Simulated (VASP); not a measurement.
A run of VASP 6.6.1:

File INCAR:

```
SYSTEM = ZnF2
PREC = Accurate
ENCUT = 600
EDIFF = 1E-7
ISMEAR = 0
SIGMA = 0.02
LREAL = .FALSE.
LASPH = .TRUE.
NELM = 120
ALGO = Normal
ISIF = 4
LWAVE = .FALSE.
LCHARG = .FALSE.
GGA = PE
IBRION = 2
NSW = 50
EDIFFG = -0.01
GGA_COMPAT = .FALSE.
NELMIN = 4
```

Contents of KPOINTS:

```
regular mesh
0
G
  6 6 8
  0 0 0
```

Contents of POSCAR:

```
ZnF2
1.0
    4.9103596536      0.0000000000      0.0000000000
    0.0000000000      4.9103596536      0.0000000000
    0.0000000000      0.0000000000      3.2164663158
Zn F
2 4
Direct
    0.0000000000      0.0000000000      0.0000000000
    0.5000000000      0.5000000000      0.5000000000
    0.3058571995      0.3058571995      0.0000000000
    0.1941428005      0.8058571995      0.5000000000
    0.6941428005      0.6941428005      0.0000000000
    0.8058571995      0.1941428005      0.5000000000
```

Potentials or basis: VASP PAW PBE potentials, release 64 (Zn, F).

Launch:

```sh
$ cat potpaw_PBE.64/Zn/POTCAR potpaw_PBE.64/F/POTCAR > POTCAR
$ mpirun -np 1 vasp_std > vasp.out
```

Hardware: 1 thread of Oxide Virtual Turin-like Processor, on a shared host.

Q: Estimate the wall time of this run.

A: It took 4.6 min on 1 thread of Oxide Virtual Turin-like Processor, on a shared host, peak memory 0.24 GiB. Counts: scf iterations 30, k points 50, ion steps 3.
